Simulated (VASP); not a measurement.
# Zr (P6_3/mmc) in VASP: further runs

The runs below take Zr through single point, with revPBE.

All numbers are computed with VASP 6.6.1; they aren't measurements. Logs are shortened: lines on timing, memory, paths and dates and some standing lists are left out, and cuts for length are marked.

**1. The cell of the first run**

The structure is hexagonal, space group P6_3/mmc (No. 194). The conventional cell has a = 3.107 Å, b = 3.107 Å, c = 10.044 Å, α = 90.00°, β = 90.00°, γ = 120.00°. Zr (site symmetry -3m) has 12 Zr at 3.09 to 3.11 Å within 4.1 Å. Within 4.1 Å of Zr (site symmetry -6m2) lie 12 Zr at 3.09 to 3.11 Å.

**2. Single point, revPBE (20.99 Å³/atom)**

Contents of INCAR:

```
ALGO = Normal
EDIFF = 1E-7
ENCUT = 520
GGA = RE
ISIF = 2
ISMEAR = -1
LASPH = True
LCHARG = True
LELF = True
LREAL = False
LVHAR = True
LWAVE = False
NBANDS = 32
NELM = 60
PREC = Accurate
SIGMA = 0.1
```

Contents of KPOINTS:

```
k-points
0
Gamma
  13 13 4
```

Contents of POSCAR:

```
Zr
1.0
    3.1067047229      0.0000000000      0.0000000000
   -1.5533523615      2.6904852121      0.0000000000
    0.0000000000      0.0000000000     10.0443630664
Zr
4
Direct
    1.0000000000      1.0000000000      0.0000000000
    0.0000000000      0.0000000000      0.5000000000
    0.3333333333      0.6666666667      0.2500000000
    0.6666666667      0.3333333333      0.7500000000
```

Potentials or basis: VASP PAW PBE potentials, release 64 (Zr_sv).

The run is started by

```console
> cat potpaw_PBE.64/Zr_sv/POTCAR > POTCAR
> mpirun -np 1 vasp_std > vasp.out
```

OUTCAR:

```text
EDIFF = 1E-7
   ENCUT = 520
   GGA = RE
   ISIF = 2
   ISMEAR = -1
   LASPH = True
   LREAL = False
   NELM = 60
   PREC = Accurate

 ion  position               nearest neighbor table
   1  0.000  0.000  0.000-   3 3.09   4 3.09   4 3.09   3 3.09   4 3.09   3 3.09
   2  0.000  0.000  0.500-   3 3.09   4 3.09   4 3.09   3 3.09   4 3.09   3 3.09
   3  0.333  0.667  0.250-   1 3.09   2 3.09   1 3.09   2 3.09   1 3.09   2 3.09
   4  0.667  0.333  0.750-   1 3.09   2 3.09   1 3.09   2 3.09   1 3.09   2 3.09

  LATTYP: Found a hexagonal cell.
 ALAT       =     3.1067047229
 C/A-ratio  =     3.2331244718

  Lattice vectors:

 A1 = (   3.1067047229,   0.0000000000,   0.0000000000)
 A2 = (  -1.5533523615,   2.6904852121,   0.0000000000)
 A3 = (   0.0000000000,   0.0000000000,  10.0443630664)

Analysis of symmetry for initial positions (statically):
=====================================================================
 Subroutine PRICEL returns:
 Original cell was already a primitive cell.

 Routine SETGRP: Setting up the symmetry group for a
 hexagonal supercell.

 Subroutine GETGRP returns: Found 24 space group operations
 (whereof 12 operations were pure point group operations)
 out of a pool of 24 trial point group operations.

The static configuration has the point symmetry D_3d.
 The point group associated with its full space group is D_6h.

Analysis of symmetry for dynamics (positions and initial velocities):
=====================================================================
 Subroutine PRICEL returns:
 Original cell was already a primitive cell.

 Routine SETGRP: Setting up the symmetry group for a
 hexagonal supercell.

 Subroutine GETGRP returns: Found 24 space group operations
 (whereof 12 operations were pure point group operations)
 out of a pool of 24 trial point group operations.

The dynamic configuration has the point symmetry D_3d.
 The point group associated with its full space group is D_6h.

 Subroutine INISYM returns: Found 24 space group operations
 (whereof 12 operations are pure point group operations),
 and found     1 'primitive' translations

----------------------------------------------------------------------------------------

                                     Primitive cell

  volume of cell :      83.9562

  direct lattice vectors                    reciprocal lattice vectors
     3.106704723  0.000000000  0.000000000     0.321884469  0.185840085  0.000000000
    -1.553352362  2.690485212  0.000000000     0.000000000  0.371680170  0.000000000
     0.000000000  0.000000000 10.044363066     0.000000000  0.000000000  0.099558329

  length of vectors
     3.106704723  3.106704723 10.044363066     0.371680170  0.371680170  0.099558329

  position of ions in fractional coordinates (direct lattice)
     0.000000000  0.000000000  0.000000000
     0.000000000  0.000000000  0.500000000
     0.333333333  0.666666667  0.250000000
     0.666666667  0.333333333  0.750000000

  ion indices of the primitive-cell ions
   primitive index   ion index
                 1           1
                 2           2
                 3           3
                 4           4

----------------------------------------------------------------------------------------

 KPOINTS: k-points

Automatic generation of k-mesh.
 Grid dimensions read from file:
 generate k-points for:   13   13    4

 Generating k-lattice:

  Cartesian coordinates                     Fractional coordinates (reciprocal lattice)
     0.024760344  0.014295391  0.000000000     0.076923077 -0.000000000  0.000000000
     0.000000000  0.028590782  0.000000000     0.000000000  0.076923077  0.000000000
     0.000000000  0.000000000  0.024889582     0.000000000  0.000000000  0.250000000

  Length of vectors
     0.028590782  0.028590782  0.024889582

  Shift w.r.t. Gamma in fractional coordinates (k-lattice)
     0.000000000  0.000000000  0.000000000

 Subroutine IBZKPT returns following result:
 ===========================================

 Found     63 irreducible k-points:

 Following reciprocal coordinates:
            Coordinates               Weight
  0.000000  0.000000  0.000000      1.000000
  0.076923 -0.000000  0.000000      6.000000
  0.153846 -0.000000  0.000000      6.000000
  0.230769 -0.000000  0.000000      6.000000
  0.307692 -0.000000  0.000000      6.000000
  0.384615 -0.000000  0.000000      6.000000
[... 16 lines left out ...]
  0.076923 -0.000000  0.250000     12.000000
  0.153846 -0.000000  0.250000     12.000000
 [... further k-points ...]
   k-points           NKPTS =     63   k-points in BZ     NKDIM =     63   number of bands    NBANDS=     32
   number of dos      NEDOS =    301   number of ions     NIONS =      4
   total plane-waves  NPLWV =  46080
   dimension x,y,z NGX =    24 NGY =   24 NGZ =   80
   dimension x,y,z NGXF=    48 NGYF=   48 NGZF=  160
   ions per type =               4
   NGX,Y,Z   is equivalent  to a cutoff of  12.84, 12.84, 13.24 a.u.
   NGXF,Y,Z  is equivalent  to a cutoff of  25.69, 25.69, 26.48 a.u.
 SYSTEM =  unknown system
   PREC   = accura    normal or accurate (medium, high low for compatibility)
   ISTART =      0    job   : 0-new  1-cont  2-samecut
   ICHARG =      2    charge: 1-file 2-atom 10-const
   ISPIN  =      1    spin polarized calculation?
   LNONCOLLINEAR =      F non collinear calculations
   LSORBIT =      F    spin-orbit coupling
   LASPH  =      T    aspherical Exc in radial PAW
   ENCUT  =  520.0 eV  38.22 Ry    6.18 a.u.   5.78  5.78 18.68*2*pi/ulx,y,z
   NELM   =     60;   NELMIN=  2; NELMDL= -5     # of ELM steps
   EDIFF  = 0.1E-06   stopping-criterion for ELM
   LREAL  =      F    real-space projection
   EDIFFG = 0.1E-05   stopping-criterion for IOM
   NSW    =      0    number of steps for IOM
   IBRION =     -1    ionic relax: 0-MD 1-quasi-New 2-CG
   NFREE  =      0    steps in history (QN), initial steepest desc. (CG)
   ISIF   =      2    stress and relaxation
   ISYM   =      2    0-nonsym 1-usesym 2-fastsym
   POTIM  = 0.5000    time-step for ionic-motion
   TEBEG  =    0.0;   TEEND  =   0.0 temperature during run
   PSTRESS=    0.0 pullay stress
   NELECT =      48.0000    total number of electrons
   NUPDOWN=      -1.0000    fix difference up-down
   EMIN   =  10.00;   EMAX   =-10.00  energy-range for DOS
   EFERMI =   0.00;   METHOD = LEGACY
   ISMEAR =    -1;   SIGMA  =   0.10  broadening in eV -4-tet -1-fermi 0-gaus
   EFERMI_NEDOS =   21; number of points for ismear=-14 and -15
   IALGO  =     38    algorithm
   IMIX   =      4    mixing-type and parameters
     AMIX     =   0.40;   BMIX     =  1.00
     AMIX_MAG =   1.60;   BMIX_MAG =  1.00
  volume/ion in A,a.u.               =      20.99       141.64
  Fermi-wavevector in a.u.,A,eV,Ry     =   1.358744  2.567653 25.118869  1.846185
  Thomas-Fermi vector in A             =   2.485551
   LORBIT       =      0    0 simple, 1 ext, 2 COOP (PROOUT), +10 PAW based schemes
   GGA     = RE    functional components
   LHFCALC =     F    Hartree Fock is set to
   AEXX    =    0.0000 exact exchange contribution
   IVDW    =     0    specifies the selected vdW correction
   LEPSILON=     F    determine dielectric tensor
   LRPA    =     F    only Hartree local field effects (RPA)
 non-spin polarized calculation
  energy-cutoff  :      520.00
  volume of cell :       83.96
 maximum number of plane-waves:      2282
 NGX is ok and might be reduce to    24

 number of electron      48.0000000 magnetization

 Free energy of the ion-electron system (eV)
  ---------------------------------------------------
  ext. energy  EPLUGINS =         0.00000000
  ---------------------------------------------------
  free energy    TOTEN  =       -32.18941456 eV

  energy without entropy =      -32.00139569  energy(sigma->0) =      -32.09540512

 E-fermi :  10.1773     XC(G=0): -11.5113

 val. band max:       10.1577525576   @ k =   0.2308   0.1538   0.0000
 cond. band min:      10.1785912855   @ k =   0.0000   0.0000   0.0000
 fundamental gap:      0.0208387279
 Fermi energy:        10.1773045390

 k-point     1 :       0.0000    0.0000    0.0000
  band No.  band energies     occupation
      1     -38.4055      2.00000
      2     -38.3177      2.00000
      3     -38.2673      2.00000
      4     -38.1767      2.00000
      5     -17.0969      2.00000
      6     -16.4571      2.00000
[... 24 lines left out ...]
     31      11.6992      0.00000
     32      11.7487      0.00000

 k-point     2 :       0.0769   -0.0000    0.0000
  band No.  band energies     occupation
      1     -38.3950      2.00000
      2     -38.3099      2.00000
      3     -38.2596      2.00000
      4     -38.1717      2.00000
      5     -17.0721      2.00000
      6     -16.4630      2.00000
[... 24 lines left out ...]
     31      11.7264      0.00000
     32      11.8557      0.00000

 k-point     3 :       0.1538   -0.0000    0.0000
  band No.  band energies     occupation
      1     -38.3656      2.00000
      2     -38.2882      2.00000
      3     -38.2379      2.00000
      4     -38.1583      2.00000
      5     -17.0009      2.00000
      6     -16.4926      2.00000
[... 24 lines left out ...]
     31      12.1541      0.00000
     32      12.3110      0.00000

 k-point     4 :       0.2308   -0.0000    0.0000
  band No.  band energies     occupation
      1     -38.3225      2.00000
      2     -38.2574      2.00000
      3     -38.2073      2.00000
      4     -38.1406      2.00000
      5     -16.8942      2.00000
      6     -16.6092      2.00000
[... 24 lines left out ...]
     31      12.4057      0.00000
     32      12.6543      0.00000

 k-point     5 :       0.3077   -0.0000    0.0000
  band No.  band energies     occupation
      1     -38.2740      2.00000
      2     -38.2245      2.00000
      3     -38.1744      2.00000
      4     -38.1241      2.00000
      5     -16.8090      2.00000
      6     -16.7891      2.00000
[... 584 lines left out ...]
     31      13.6956      0.00000
     32      13.9758      0.00000

 k-point    22 :       0.0000    0.0000    0.2500
  band No.  band energies     occupation
      1     -38.3974      2.00000
      2     -38.3419      2.00000
      3     -38.2427      2.00000
      4     -38.1852      2.00000
      5     -17.0493      2.00000
      6     -16.7027      2.00000
[... 24 lines left out ...]
     31      11.5883      0.00000
     32      11.5883      0.00000

 k-point    23 :       0.0769   -0.0000    0.2500
  band No.  band energies     occupation
      1     -38.3872      2.00000
      2     -38.3331      2.00000
      3     -38.2359      2.00000
      4     -38.1800      2.00000
      5     -17.0267      2.00000
      6     -16.6968      2.00000
[... 24 lines left out ...]
     31      11.6024      0.00000
     32      11.7264      0.00000

 k-point    24 :       0.1538   -0.0000    0.2500
  band No.  band energies     occupation
      1     -38.3583      2.00000
      2     -38.3088      2.00000
      3     -38.2170      2.00000
      4     -38.1659      2.00000
      5     -16.9627      2.00000
      6     -16.6884      2.00000
[... 24 lines left out ...]
     31      11.9196      0.00000
     32      12.1194      0.00000

 [... further k-points ...]

------------------------ aborting loop because EDIFF is reached ----------------------------------------

  FORCE on cell =-STRESS in cart. coord.  units (eV):
  Direction    XX          YY          ZZ          XY          YZ          ZX
  --------------------------------------------------------------------------------------
  -------------------------------------------------------------------------------------
  Total        6.9884096      6.9884096      7.5737073     -0.0000000      0.0000000      0.0000000
  in kB      133.3631798    133.3631798    144.5326980     -0.0000000      0.0000000      0.0000000
  external PRESSURE =     137.0863525 kB  Pullay stress =       0.0000000 kB

 VOLUME and BASIS-vectors are now :
 -----------------------------------------------------------------------------
  energy-cutoff  :      520.00
  volume of cell :       83.96
      direct lattice vectors                 reciprocal lattice vectors
     3.106704723  0.000000000  0.000000000     0.321884469  0.185840085  0.000000000
    -1.553352362  2.690485212  0.000000000     0.000000000  0.371680170  0.000000000
     0.000000000  0.000000000 10.044363066     0.000000000  0.000000000  0.099558329

 POSITION                                       TOTAL-FORCE (eV/Angst)
 -----------------------------------------------------------------------------------
      0.00000      0.00000      0.00000         0.000000      0.000000      0.000000
      0.00000      0.00000      5.02218         0.000000      0.000000      0.000000
     -0.00000      1.79366      2.51109        -0.000000      0.000000      0.000000
      1.55335      0.89683      7.53327         0.000000     -0.000000     -0.000000
 -----------------------------------------------------------------------------------
    total drift:                               -0.000000      0.000000     -0.000000

  FREE ENERGIE OF THE ION-ELECTRON SYSTEM (eV)
  ---------------------------------------------------
  free  energy   TOTEN  =       -32.1894145637 eV

  energy  without entropy=      -32.0013956852  energy(sigma->0) =      -32.09540512
```

Wall time 3.4 min (1 thread of AMD EPYC 7R43 (Zen 3), shared host); peak memory 0.23 GiB.

Results:

* Free energy: -32.1894 eV
* Pressure: 13.7 GPa
* Band gap on the k mesh: zero (bands 24 and 25 overlap by 1.36 eV)

Stress tensor (GPa, compression positive):
```
13.34  0.00  0.00
 0.00 13.34  0.00
 0.00  0.00 14.45
```

Caveat: the cell stands under pressure; the PAW data sets were made with another functional, which shifts forces and pressure a little.

**3. Single point, revPBE (21.94 Å³/atom)**

This run uses another cell than the first one, of 21.94 Å³/atom.

Contents of INCAR:

```
SYSTEM = Zr
PREC = Accurate
ENCUT = 520
EDIFF = 1E-6
ISMEAR = -1
SIGMA = 0.1
LREAL = .False.
LASPH = .True.
NELM = 100
ALGO = Normal
ISIF = 2
LWAVE = .False.
LCHARG = .False.
GGA = RE
NBANDS = 32
```

Contents of KPOINTS:

```
regular mesh
0
Gamma
  13 13 4
  0 0 0
```

Contents of POSCAR:

```
Zr
1.0
    3.1530802873      0.0000000000      0.0000000000
   -1.5765401437      2.7306476290      0.0000000000
    0.0000000000      0.0000000000     10.1943010385
Zr
4
Direct
    1.0000000000      1.0000000000      0.0000000000
    0.0000000000      0.0000000000      0.5000000000
    0.3333333333      0.6666666667      0.2500000000
    0.6666666667      0.3333333333      0.7500000000
```

Potentials or basis: VASP PAW PBE potentials, release 64 (Zr_sv).

The run is started by

```console
> cat potpaw_PBE.64/Zr_sv/POTCAR > POTCAR
> mpirun -np 1 vasp_std > vasp.out
```

It took 3 min on 1 thread of AMD EPYC 7R43 (Zen 3), shared host; peak memory 0.23 GiB.

It converged, with:

| Property | Result |
| --- | --- |
| Free energy | -32.4523 eV |
| Pressure | 8.3 GPa |
| Band gap on the k mesh | zero (bands 24 and 25 overlap by 1.36 eV) |

Stress tensor (GPa, compression positive):
```
8.15 0.00 0.00
0.00 8.15 0.00
0.00 0.00 8.74
```

Levels at points of the mesh, in eV from the Fermi level:
```csv
k point,band 20,band 21,band 22,band 23,band 24,band 25,band 26,band 27,band 28,band 29
"(0.00, 0.00, 0.00)",-3.11,0.01,0.06,0.76,0.76,0.88,0.88,1.03,1.28,1.28
"(0.00, 0.00, 0.50)",-3.17,0.57,0.57,0.61,0.61,0.93,0.93,0.93,0.93,1.19
```

Caveat: the cell stands under pressure; the PAW data sets were made with another functional, which shifts forces and pressure a little.

The gap in the log of VASP goes by the Fermi energy; the results here count the filled bands.